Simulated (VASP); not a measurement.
# MgSi (Fm-3m) in VASP: notebook

Runs on MgSi. Level: PBE. Tasks: relaxation of cell and atoms, single point.

Everything below comes from runs of VASP 6.6.1. Logs are shortened: lines on timing, memory, paths and dates and some standing lists are left out, and cuts for length are marked.

### 1 The cell of the first run

It takes space group Fm-3m (No. 225, cubic). The conventional cell has a = 5.180 Å, b = 5.180 Å, c = 5.180 Å, α = 90.00°, β = 90.00°, γ = 90.00°. Within 3.4 Å of Mg (site symmetry m-3m) lie 6 Si at 2.59 Å. Si (site symmetry m-3m) has 6 Mg at 2.59 Å within 3.4 Å.

### 2 Relaxation of cell and atoms, PBE, target pressure 40 GPa, at which the enthalpy is minimised

INCAR reads:

```
SYSTEM = MgSi
PREC = Accurate ; ENCUT = 600
EDIFF = 1E-7 ; ISMEAR = 0
SIGMA = 0.1 ; LREAL = .FALSE.
LASPH = .TRUE. ; NELM = 120
ALGO = Normal ; ISIF = 3
LWAVE = .FALSE. ; LCHARG = .FALSE.
GGA = PE ; IBRION = 2
NSW = 80 ; EDIFFG = -0.03
PSTRESS = 400.0 ; GGA_COMPAT = .FALSE.
NELMIN = 4
```

KPOINTS reads:

```
regular mesh
0
G
  8 8 8
  0 0 0
```

POSCAR reads:

```
MgSi
1.0
    0.0000000000      2.5900000000      2.5900000000
    2.5900000000      0.0000000000      2.5900000000
    2.5900000000      2.5900000000      0.0000000000
Mg Si
1 1
Direct
    0.0000000000      0.0000000000      0.0000000000
    0.5000000000      0.5000000000      0.5000000000
```

Potentials or basis: VASP PAW PBE potentials, release 64 (Mg, Si).

Launch:

```console
> cat potpaw_PBE.64/Mg/POTCAR potpaw_PBE.64/Si/POTCAR > POTCAR
> mpirun -np 1 vasp_std > vasp.out
```

OUTCAR:

```text
SYSTEM = MgSi
   PREC = Accurate
   ENCUT = 600
   EDIFF = 1E-7
   ISMEAR = 0
   LREAL = .FALSE.
   LASPH = .TRUE.
   NELM = 120
   ISIF = 3
   GGA = PE
   IBRION = 2
   NSW = 80
   EDIFFG = -0.03
   PSTRESS = 400.0
   NELMIN = 4

 ion  position               nearest neighbor table
   1  0.000  0.000  0.000-   2 2.59   2 2.59   2 2.59   2 2.59   2 2.59   2 2.59
   2  0.500  0.500  0.500-   1 2.59   1 2.59   1 2.59   1 2.59   1 2.59   1 2.59

  LATTYP: Found a face centered cubic cell.
 ALAT       =     5.1800000000

  Lattice vectors:

 A1 = (   0.0000000000,   2.5900000000,   2.5900000000)
 A2 = (   2.5900000000,   0.0000000000,   2.5900000000)
 A3 = (   2.5900000000,   2.5900000000,   0.0000000000)

Analysis of symmetry for initial positions (statically):
=====================================================================
 Subroutine PRICEL returns:
 Original cell was already a primitive cell.

 Routine SETGRP: Setting up the symmetry group for a
 face centered cubic supercell.

 Subroutine GETGRP returns: Found 48 space group operations
 (whereof 48 operations were pure point group operations)
 out of a pool of 48 trial point group operations.

The static configuration has the point symmetry O_h .

Analysis of symmetry for dynamics (positions and initial velocities):
=====================================================================
 Subroutine PRICEL returns:
 Original cell was already a primitive cell.

 Routine SETGRP: Setting up the symmetry group for a
 face centered cubic supercell.

 Subroutine GETGRP returns: Found 48 space group operations
 (whereof 48 operations were pure point group operations)
 out of a pool of 48 trial point group operations.

The dynamic configuration has the point symmetry O_h .

 Subroutine INISYM returns: Found 48 space group operations
 (whereof 48 operations are pure point group operations),
 and found     1 'primitive' translations

----------------------------------------------------------------------------------------

                                     Primitive cell

  volume of cell :      34.7480

  direct lattice vectors                    reciprocal lattice vectors
     0.000000000  2.590000000  2.590000000    -0.193050193  0.193050193  0.193050193
     2.590000000  0.000000000  2.590000000     0.193050193 -0.193050193  0.193050193
     2.590000000  2.590000000  0.000000000     0.193050193  0.193050193 -0.193050193

  length of vectors
     3.662813127  3.662813127  3.662813127     0.334372743  0.334372743  0.334372743

  position of ions in fractional coordinates (direct lattice)
     0.000000000  0.000000000  0.000000000
     0.500000000  0.500000000  0.500000000

  ion indices of the primitive-cell ions
   primitive index   ion index
                 1           1
                 2           2

----------------------------------------------------------------------------------------

 KPOINTS: regular mesh

Automatic generation of k-mesh.
 Grid dimensions read from file:
 generate k-points for:    8    8    8

 Generating k-lattice:

  Cartesian coordinates                     Fractional coordinates (reciprocal lattice)
    -0.024131274  0.024131274  0.024131274     0.125000000  0.000000000  0.000000000
     0.024131274 -0.024131274  0.024131274     0.000000000  0.125000000  0.000000000
     0.024131274  0.024131274 -0.024131274     0.000000000  0.000000000  0.125000000

  Length of vectors
     0.041796593  0.041796593  0.041796593

  Shift w.r.t. Gamma in fractional coordinates (k-lattice)
     0.000000000  0.000000000  0.000000000

 Subroutine IBZKPT returns following result:
 ===========================================

 Found     29 irreducible k-points:

 Following reciprocal coordinates:
            Coordinates               Weight
  0.000000  0.000000  0.000000      1.000000
  0.125000  0.000000  0.000000      8.000000
  0.250000  0.000000  0.000000      8.000000
  0.375000  0.000000  0.000000      8.000000
  0.500000  0.000000  0.000000      4.000000
  0.125000  0.125000  0.000000      6.000000
[... 16 lines left out ...]
  0.500000  0.250000  0.125000     48.000000
 -0.375000  0.250000  0.125000     24.000000
 [... further k-points ...]
   k-points           NKPTS =     29   k-points in BZ     NKDIM =     29   number of bands    NBANDS=      7
   number of dos      NEDOS =    301   number of ions     NIONS =      2
   total plane-waves  NPLWV =  27000
   dimension x,y,z NGX =    30 NGY =   30 NGZ =   30
   dimension x,y,z NGXF=    60 NGYF=   60 NGZF=   60
   ions per type =               1   1
   NGX,Y,Z   is equivalent  to a cutoff of  13.62, 13.62, 13.62 a.u.
   NGXF,Y,Z  is equivalent  to a cutoff of  27.23, 27.23, 27.23 a.u.
 SYSTEM =  MgSi
   PREC   = accura    normal or accurate (medium, high low for compatibility)
   ISTART =      0    job   : 0-new  1-cont  2-samecut
   ICHARG =      2    charge: 1-file 2-atom 10-const
   ISPIN  =      1    spin polarized calculation?
   LNONCOLLINEAR =      F non collinear calculations
   LSORBIT =      F    spin-orbit coupling
   LASPH  =      T    aspherical Exc in radial PAW
   ENCUT  =  600.0 eV  44.10 Ry    6.64 a.u.   7.32  7.32  7.32*2*pi/ulx,y,z
   NELM   =    120;   NELMIN=  4; NELMDL= -5     # of ELM steps
   EDIFF  = 0.1E-06   stopping-criterion for ELM
   LREAL  =      F    real-space projection
   EDIFFG = -.3E-01   stopping-criterion for IOM
   NSW    =     80    number of steps for IOM
   IBRION =      2    ionic relax: 0-MD 1-quasi-New 2-CG
   NFREE  =      1    steps in history (QN), initial steepest desc. (CG)
   ISIF   =      3    stress and relaxation
   ISYM   =      2    0-nonsym 1-usesym 2-fastsym
   POTIM  = 0.5000    time-step for ionic-motion
   TEBEG  =    0.0;   TEEND  =   0.0 temperature during run
   PSTRESS=  400.0 pullay stress
   NELECT =       6.0000    total number of electrons
   NUPDOWN=      -1.0000    fix difference up-down
   EMIN   =  10.00;   EMAX   =-10.00  energy-range for DOS
   EFERMI =   0.00;   METHOD = LEGACY
   ISMEAR =     0;   SIGMA  =   0.10  broadening in eV -4-tet -1-fermi 0-gaus
   EFERMI_NEDOS =   21; number of points for ismear=-14 and -15
   IALGO  =     38    algorithm
   IMIX   =      4    mixing-type and parameters
     AMIX     =   0.40;   BMIX     =  1.00
     AMIX_MAG =   1.60;   BMIX_MAG =  1.00
  volume/ion in A,a.u.               =      17.37       117.25
  Fermi-wavevector in a.u.,A,eV,Ry     =   0.911623  1.722719 11.307221  0.831057
  Thomas-Fermi vector in A             =   2.035924
   LORBIT       =      0    0 simple, 1 ext, 2 COOP (PROOUT), +10 PAW based schemes
   GGA     = PE    functional components
   LHFCALC =     F    Hartree Fock is set to
   AEXX    =    0.0000 exact exchange contribution
   IVDW    =     0    specifies the selected vdW correction
   LEPSILON=     F    determine dielectric tensor
   LRPA    =     F    only Hartree local field effects (RPA)
 conjugate gradient relaxation of ions
 non-spin polarized calculation
 Gauss-broadening in eV      SIGMA  =   0.10
  energy-cutoff  :      600.00
  volume of cell :       34.75
 maximum number of plane-waves:      1211
 NGX is ok and might be reduce to    30
   NGX = 15   NGY = 15   NGZ = 15

--------------------------------------- Ionic step        1  -------------------------------------------

 number of electron       6.0000000 magnetization

 Free energy of the ion-electron system (eV)
  ---------------------------------------------------
  ext. energy  EPLUGINS =         0.00000000
  ---------------------------------------------------
  free energy    TOTEN  =        -5.81551117 eV

  energy without entropy =       -5.80636969  energy(sigma->0) =       -5.81094043

 E-fermi :   5.4340     XC(G=0):  -9.8516

 val. band max:        5.3933683289   @ k =  -0.1250   0.1250   0.0000
 cond. band min:       5.4643117367   @ k =  -0.3750   0.2500   0.1250
 fundamental gap:      0.0709434078
 Fermi energy:         5.4339630306

 k-point     1 :       0.0000    0.0000    0.0000
  band No.  band energies     occupation
      1      -5.1149      2.00000
      2       8.0189      0.00000
      3       8.0189      0.00000
      4       8.0189      0.00000
      5      11.5964      0.00000
      6      11.5964      0.00000
      7      11.5964      0.00000

 k-point     2 :       0.1250    0.0000    0.0000
  band No.  band energies     occupation
      1      -4.8759      2.00000
      2       6.4245      0.00000
      3       7.7573      0.00000
      4       7.7573      0.00000
      5      11.4815      0.00000
      6      12.0622      0.00000
      7      12.0622      0.00000
[... 612 lines left out ...]
  FREE ENERGIE OF THE ION-ELECTRON SYSTEM (eV)
  ---------------------------------------------------
  free  energy   TOTEN  =        -4.8990811358 eV

  energy  without entropy=       -4.8914634367  energy(sigma->0) =       -4.89527229

  enthalpy is  TOTEN    =         2.3088007290 eV   P V=        7.2078818648

--------------------------------------- Ionic step        5  -------------------------------------------

 number of electron       6.0000000 magnetization

 Free energy of the ion-electron system (eV)
  ---------------------------------------------------
  ext. energy  EPLUGINS =         0.00000000
  ---------------------------------------------------
  free energy    TOTEN  =        -4.87158371 eV

  energy without entropy =       -4.86397520  energy(sigma->0) =       -4.86777945

 E-fermi :   7.2379     XC(G=0): -10.5871

 val. band max:        7.2359435370   @ k =  -0.3750   0.2500   0.1250
 cond. band min:       7.2557575901   @ k =  -0.2500   0.1250   0.0000
 fundamental gap:      0.0198140531
 Fermi energy:         7.2378947652

 k-point     1 :       0.0000    0.0000    0.0000
  band No.  band energies     occupation
      1      -4.5319      2.00000
      2      10.5021      0.00000
      3      10.5021      0.00000
      4      10.5021      0.00000
      5      13.3919      0.00000
      6      13.3919      0.00000
      7      13.3919      0.00000

 k-point     2 :       0.1250    0.0000    0.0000
  band No.  band energies     occupation
      1      -4.2525      2.00000
      2       8.5360      0.00000
      3      10.0891      0.00000
      4      10.0891      0.00000
      5      13.6145      0.00000
      6      14.0230      0.00000
      7      14.0230      0.00000
[... 242 lines left out ...]
 POSITION                                       TOTAL-FORCE (eV/Angst)
 -----------------------------------------------------------------------------------
      0.00000      0.00000      0.00000        -0.000000      0.000000      0.000000
      2.43177      2.43177      2.43177         0.000000     -0.000000     -0.000000
 -----------------------------------------------------------------------------------
    total drift:                               -0.000000     -0.000000     -0.000000

  FREE ENERGIE OF THE ION-ELECTRON SYSTEM (eV)
  ---------------------------------------------------
  free  energy   TOTEN  =        -4.8715837137 eV

  energy  without entropy=       -4.8639751960  energy(sigma->0) =       -4.86777945

  enthalpy is  TOTEN    =         2.3087799175 eV   P V=        7.1803636313

 reached required accuracy - stopping structural energy minimisation
```

Wall time 32 s (1 thread of Intel Xeon 8481C, shared host); peak memory 0.18 GiB.

What came out:

| Quantity | Value |
| --- | --- |
| Free energy | -4.8716 eV |
| Relaxed volume | 14.38 Å³/atom |
| Relaxed cell | a = 3.439 Å, b = 3.439 Å, c = 3.439 Å, α = 60.00°, β = 60.00°, γ = 60.00° |
| Space group after relaxing (to 0.1 Å) | Fm-3m (No. 225) |
| Energy change on relaxing (the run minimises the enthalpy) | +472.0 meV/atom |
| Ionic steps | 5 |
| Pressure after relaxing | 40.3 GPa |
| Band gap on the k mesh | zero (bands 3 and 4 overlap by 5.66 eV) |

Step by step:
```
step  energy change (eV)  largest force (eV/Å)  pressure (GPa)  volume (Å³)
   1              0.0000                0.0000           13.80        34.75
   2              3.7482                0.0000          110.72        22.33
   3              0.8452                0.0000           37.76        29.17
   4              0.9164                0.0000           39.62        28.87
   5              0.9439                0.0000           40.33        28.76
```

Final structure:
```yaml
crystal:
  lattice:
    - [0.00000, 2.43177, 2.43177]
    - [2.43177, 0.00000, 2.43177]
    - [2.43177, 2.43177, 0.00000]
  atoms:
    - { symbol: Mg, position: [0.00000, 0.00000, 0.00000] }
    - { symbol: Si, position: [0.50000, 0.50000, 0.50000] }
```

Levels at points of the mesh, in eV from the Fermi level:
```tsv
k point	band 1	band 2	band 3	band 4	band 5	band 6
(0.00, 0.00, 0.00)	-11.77	3.26	3.26	3.26	6.15	6.15
(0.50, 0.00, 0.00)	-8.27	-6.04	1.69	1.69	5.59	5.59
(0.50, 0.50, 0.00)	-6.90	-5.20	-0.66	-0.66	1.84	2.65
```

Caveat: the cell is relaxed towards a set pressure, so the run minimises the enthalpy, not the energy; the volume moved by over 15 % at a fixed basis, so the end points are rough.

### 3 Single point, PBE

This run uses another cell than the first one, of 20.95 Å³/atom.

INCAR reads:

```
SYSTEM = MgSi
PREC = Accurate
ENCUT = 600
EDIFF = 1E-6
ISMEAR = 0
SIGMA = 0.1
LREAL = .FALSE.
LASPH = .TRUE.
NELM = 120
ALGO = Normal
ISIF = 2
LWAVE = .FALSE.
LCHARG = .TRUE.
GGA = PE
LELF = .TRUE.
LVHAR = .TRUE.
NBANDS = 10
GGA_COMPAT = .FALSE.
```

KPOINTS is that of step 2.

POSCAR reads:

```
MgSi
1.0
    0.0000000000      2.7566252762      2.7566252762
    2.7566252762      0.0000000000      2.7566252762
    2.7566252762      2.7566252762      0.0000000000
Mg Si
1 1
Direct
    0.0000000000      0.0000000000      0.0000000000
    0.5000000000      0.5000000000      0.5000000000
```

Potentials or basis: VASP PAW PBE potentials, release 64 (Mg, Si).

Launch:

```console
> cat potpaw_PBE.64/Mg/POTCAR potpaw_PBE.64/Si/POTCAR > POTCAR
> mpirun -np 1 vasp_std > vasp.out
```

OUTCAR:

```text
SYSTEM = MgSi
   PREC = Accurate
   ENCUT = 600
   EDIFF = 1E-6
   ISMEAR = 0
   LREAL = .FALSE.
   LASPH = .TRUE.
   NELM = 120
   ISIF = 2
   GGA = PE

 ion  position               nearest neighbor table
   1  0.000  0.000  0.000-   2 2.76   2 2.76   2 2.76   2 2.76   2 2.76   2 2.76
   2  0.500  0.500  0.500-   1 2.76   1 2.76   1 2.76   1 2.76   1 2.76   1 2.76

  LATTYP: Found a face centered cubic cell.
 ALAT       =     5.5132505524

  Lattice vectors:

 A1 = (   0.0000000000,   2.7566252762,   2.7566252762)
 A2 = (   2.7566252762,   0.0000000000,   2.7566252762)
 A3 = (   2.7566252762,   2.7566252762,   0.0000000000)

Analysis of symmetry for initial positions (statically):
=====================================================================
 Subroutine PRICEL returns:
 Original cell was already a primitive cell.

 Routine SETGRP: Setting up the symmetry group for a
 face centered cubic supercell.

 Subroutine GETGRP returns: Found 48 space group operations
 (whereof 48 operations were pure point group operations)
 out of a pool of 48 trial point group operations.

The static configuration has the point symmetry O_h .

Analysis of symmetry for dynamics (positions and initial velocities):
[... 174 lines left out ...]
      7      10.0319      0.00000
      8      10.0319      0.00000
      9      12.3844      0.00000
     10      12.3844      0.00000
[... 287 lines left out ...]
 k-point    24 :      -0.3750    0.2500    0.1250
  band No.  band energies     occupation
      1      -2.9220      2.00000
      2       0.0164      2.00000
      3       2.9013      2.00000
      4       3.9897      0.51542
      5       8.2730      0.00000
      6       9.1767      0.00000
      7      11.5068      0.00000
      8      12.8811      0.00000
      9      14.3145      0.00000
     10      15.1631      0.00000

 [... further k-points ...]

------------------------ aborting loop because EDIFF is reached ----------------------------------------

  FORCE on cell =-STRESS in cart. coord.  units (eV):
  Direction    XX          YY          ZZ          XY          YZ          ZX
  --------------------------------------------------------------------------------------
  -------------------------------------------------------------------------------------
  Total       -0.0246118     -0.0246118     -0.0246118      0.0000000     -0.0000000     -0.0000000
  in kB       -0.9412186     -0.9412186     -0.9412186      0.0000000     -0.0000000     -0.0000000
  external PRESSURE =      -0.9412186 kB  Pullay stress =       0.0000000 kB

 VOLUME and BASIS-vectors are now :
 -----------------------------------------------------------------------------
  energy-cutoff  :      600.00
  volume of cell :       41.90
      direct lattice vectors                 reciprocal lattice vectors
     0.000000000  2.756625276  2.756625276    -0.181381200  0.181381200  0.181381200
     2.756625276  0.000000000  2.756625276     0.181381200 -0.181381200  0.181381200
     2.756625276  2.756625276  0.000000000     0.181381200  0.181381200 -0.181381200

 POSITION                                       TOTAL-FORCE (eV/Angst)
 -----------------------------------------------------------------------------------
      0.00000      0.00000      0.00000         0.000000      0.000000     -0.000000
      2.75663      2.75663      2.75663         0.000000     -0.000000      0.000000
 -----------------------------------------------------------------------------------
    total drift:                               -0.000000     -0.000000      0.000000

  FREE ENERGIE OF THE ION-ELECTRON SYSTEM (eV)
  ---------------------------------------------------
  free  energy   TOTEN  =        -6.0773656248 eV

  energy  without entropy=       -6.0688831953  energy(sigma->0) =       -6.07312441
```

Wall time 16 s (1 thread of Intel Xeon (Emerald Rapids), shared host); peak memory 0.18 GiB.

Results:

| Property | Result |
| --- | --- |
| Free energy | -6.0774 eV |
| Pressure | -0.1 GPa |
| Band gap on the k mesh | zero (bands 3 and 4 overlap by 3.99 eV) |

Levels at points of the mesh, in eV from the Fermi level:
| k point | band 1 | band 2 | band 3 | band 4 | band 5 | band 6 |
| --- | --- | --- | --- | --- | --- | --- |
| (0.00, 0.00, 0.00) | -9.53 | 2.04 | 2.04 | 2.04 | 5.76 | 6.09 |
| (0.50, 0.00, 0.00) | -7.25 | -4.49 | 1.25 | 1.25 | 4.42 | 4.87 |
| (0.50, 0.50, 0.00) | -6.48 | -3.63 | -0.52 | -0.52 | 1.37 | 2.80 |

(Continued in part 2 of 2.)

The gap in the log of VASP goes by the Fermi energy; the results here count the filled bands.